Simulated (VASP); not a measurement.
# Al2O3 (P-6m2) in VASP: a series of runs, part 2 of 2

VASP 6.6.1.

## 3. Single point, RPBE

This run uses another cell than the first one, of 13.48 Å³/atom.

Input file INCAR:

```
PREC = Accurate ; ENCUT = 1340
EDIFF = 1E-6 ; ISMEAR = -1
SIGMA = 0.05 ; LREAL = False
LASPH = True ; NELM = 120
ALGO = Normal ; ISIF = 2
LWAVE = False ; LCHARG = False
GGA = RP ; NBANDS = 20
GGA_COMPAT = False
```

Input file KPOINTS:

```
regular mesh
0
Gamma
  11 11 3
```

Input file POSCAR:

```
Al2O3
1.0
    2.9031983905      0.0000000000      0.0000000000
   -1.4515991953      2.5142435583      0.0000000000
    0.0000000000      0.0000000000      9.2310998630
Al O
2 3
Direct
    0.0000000000      0.0000000000      0.8470715819
    0.0000000000      0.0000000000      0.1529284181
    0.3333333333      0.6666666667      0.7730729512
    0.6666666667      0.3333333333      0.0000000000
    0.3333333333      0.6666666667      0.2269270488
```

Potentials or basis: VASP PAW PBE potentials, release 64 (Al, O_h).

Run with:

```
$ cat potpaw_PBE.64/Al/POTCAR potpaw_PBE.64/O_h/POTCAR > POTCAR
$ mpirun -np 1 vasp_std > vasp.out
```

OUTCAR:

```text
PREC = Accurate
   ENCUT = 1340
   EDIFF = 1E-6
   ISMEAR = -1
   LREAL = False
   LASPH = True
   NELM = 120
   ISIF = 2
   GGA = RP

 ion  position               nearest neighbor table
   1  0.000  0.000  0.847-   3 1.81   3 1.81   3 1.81   4 2.19   4 2.19   4 2.19   2 2.82
   2  0.000  0.000  0.153-   5 1.81   5 1.81   5 1.81   4 2.19   4 2.19   4 2.19   1 2.82
   3  0.333  0.667  0.773-   1 1.81   1 1.81   1 1.81
   4  0.667  0.333  0.000-   1 2.19   2 2.19   1 2.19   2 2.19   1 2.19   2 2.19
   5  0.333  0.667  0.227-   2 1.81   2 1.81   2 1.81

[... 756 lines left out ...]
  -------------------------------------------------------------------------------------
  Total       -0.2569271     -0.2569271     -0.2046218      0.0000000      0.0000000      0.0000000
  in kB       -6.1091809     -6.1091809     -4.8654729      0.0000000      0.0000000      0.0000000
  external PRESSURE =      -5.6946116 kB  Pullay stress =       0.0000000 kB

 VOLUME and BASIS-vectors are now :
 -----------------------------------------------------------------------------
  energy-cutoff  :     1340.00
  volume of cell :       67.38
      direct lattice vectors                 reciprocal lattice vectors
     2.903198391  0.000000000  0.000000000     0.344447697  0.198866971  0.000000000
    -1.451599195  2.514243558  0.000000000     0.000000000  0.397733941  0.000000000
     0.000000000  0.000000000  9.231099863     0.000000000  0.000000000  0.108329453

 POSITION                                       TOTAL-FORCE (eV/Angst)
 -----------------------------------------------------------------------------------
      0.00000      0.00000      7.81940         0.000000      0.000000     -0.037663
      0.00000      0.00000      1.41170         0.000000      0.000000      0.037663
     -0.00000      1.67616      7.13631         0.000000     -0.000000      0.041738
      1.45160      0.83808      0.00000        -0.000000      0.000000      0.000000
     -0.00000      1.67616      2.09479         0.000000     -0.000000     -0.041738
 -----------------------------------------------------------------------------------
    total drift:                                0.000000     -0.000000      0.000000

  FREE ENERGIE OF THE ION-ELECTRON SYSTEM (eV)
  ---------------------------------------------------
  free  energy   TOTEN  =       -34.7292464477 eV

  energy  without entropy=      -34.7292464477  energy(sigma->0) =      -34.72924645
```

OSZICAR:

```text
N       E                     dE             d eps       ncg     rms          rms(c)
DAV:   1     0.244983568061E+03    0.24498E+03   -0.19670E+04  1280   0.227E+03
DAV:   2    -0.559138099441E+00   -0.24554E+03   -0.23285E+03  1744   0.331E+02
DAV:   3    -0.380783542772E+02   -0.37519E+02   -0.37129E+02  1544   0.132E+02
DAV:   4    -0.390644553036E+02   -0.98610E+00   -0.98263E+00  1816   0.241E+01
DAV:   5    -0.390778220510E+02   -0.13367E-01   -0.13364E-01  1592   0.270E+00    0.130E+01
DAV:   6    -0.347307405027E+02    0.43471E+01   -0.13493E+01  1456   0.261E+01    0.576E+00
DAV:   7    -0.347443615132E+02   -0.13621E-01   -0.55185E-01  1492   0.571E+00    0.262E+00
DAV:   8    -0.347341178635E+02    0.10244E-01   -0.36766E-02  1740   0.211E+00    0.127E+00
DAV:   9    -0.347328649225E+02    0.12529E-02   -0.42248E-02  1636   0.196E+00    0.204E-01
DAV:  10    -0.347324004448E+02    0.46448E-03   -0.47567E-03  1552   0.476E-01    0.134E-01
DAV:  11    -0.347302186378E+02    0.21818E-02   -0.39185E-03  1500   0.555E-01    0.591E-02
DAV:  12    -0.347295488327E+02    0.66981E-03   -0.75949E-04  1540   0.236E-01    0.430E-02
DAV:  13    -0.347292711235E+02    0.27771E-03   -0.35616E-04  1396   0.179E-01    0.223E-02
DAV:  14    -0.347292476097E+02    0.23514E-04   -0.36698E-05  1596   0.655E-02    0.994E-03
DAV:  15    -0.347292462325E+02    0.13773E-05   -0.11335E-05  1544   0.287E-02    0.262E-03
DAV:  16    -0.347292464477E+02   -0.21522E-06   -0.76508E-07  1320   0.903E-03
   1 F= -.34729246E+02 E0= -.34729246E+02  d E =-.270940E-10
```

stdout:

```text
POSCAR found type information on POSCAR AlO
 POSCAR found :  2 types and       5 ions
 scaLAPACK will be used
 -----------------------------------------------------------------------------
|                                                                             |
|                                                                             |
|     You enforced a specific xc type in the INCAR file but a different       |
|     I HOPE YOU KNOW WHAT YOU ARE DOING!                                     |
|                                                                             |
 -----------------------------------------------------------------------------

 LDA part: xc-table for (Slater+PW92), standard interpolation
 POSCAR, INCAR and KPOINTS ok, starting setup
 FFT: planning ... GRIDC
 FFT: planning ... GRID_SOFT
 FFT: planning ... GRID
 WAVECAR not read
 entering main loop
```

Wall time 4 min (1 thread of Intel Xeon Platinum 8259CL at 2.50GHz (Skylake/Cascade Lake), shared host); peak memory 0.43 GiB.

What came out:

| Quantity | Value |
| --- | --- |
| Free energy | -34.7292 eV |
| Pressure | -0.6 GPa |
| Largest force | 0.042 eV/Å |
| Band gap on the k mesh | 4.65 eV (least direct gap 4.86 eV) |

Forces in eV/Å, atoms in the order of the input:
```
Al   0.000  0.000 -0.038
Al   0.000  0.000  0.038
O    0.000  0.000  0.042
O    0.000  0.000  0.000
O    0.000  0.000 -0.042
```

Stress tensor (GPa, compression positive):
```
-0.61  0.00  0.00
 0.00 -0.61  0.00
 0.00  0.00 -0.49
```

Caveat: the PAW data sets were made with another functional, which shifts forces and pressure a little. A k mesh can miss the band edges.
